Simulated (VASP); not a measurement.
Input of a VASP 6.6.1 run:

Contents of INCAR:

```
PREC = Accurate ; ENCUT = 600
EDIFF = 1E-6 ; ISMEAR = 0
SIGMA = 0.02 ; LREAL = F
LASPH = T ; NELM = 120
ALGO = Normal ; ISIF = 2
LWAVE = F ; LCHARG = F
GGA = PS ; NBANDS = 46
GGA_COMPAT = F
```

KPOINTS

```
Automatic mesh
0
Gamma
  8 6 6
```

The input POSCAR:

```
ZnO
1.0
    3.2429241222      0.0000000000      0.0000000000
    0.0000000000      5.1928495591      0.0000000000
    0.0000000000      0.0000000000      5.5964857093
Zn O
4 4
Direct
    0.5000000000      0.0017890182      0.0001580942
    1.0000000000      0.5017890182      0.1665085725
    1.0000000000      0.0017890182      0.5001580942
    0.5000000000      0.5017890182      0.6665085725
    0.5000000000      0.6212109818      0.0004602917
    1.0000000000      0.1212109818      0.1662063750
    1.0000000000      0.6212109818      0.5004602917
    0.5000000000      0.1212109818      0.6662063750
```

Potentials or basis: VASP PAW PBE potentials, release 64 (Zn, O).

The run is started by

```bash
$ cat potpaw_PBE.64/Zn/POTCAR potpaw_PBE.64/O/POTCAR > POTCAR
$ mpirun -np 1 vasp_std > vasp.out
```

(1) Estimate the pressure.

(2) Estimate the band gap on the k mesh.

Results:

(1) 0.7 GPa.

(2) 0.69 eV.

Caveat: semilocal functionals underestimate gaps, and a narrow one can read as zero; the PAW data sets were made with another functional, which shifts forces and pressure a little.

Timing: the PBEsol single point behind this (8 atoms in its input) took 9.5 min of wall time on one MPI rank of virtual AMD Turin. The host was shared with other jobs, which can slow a run.
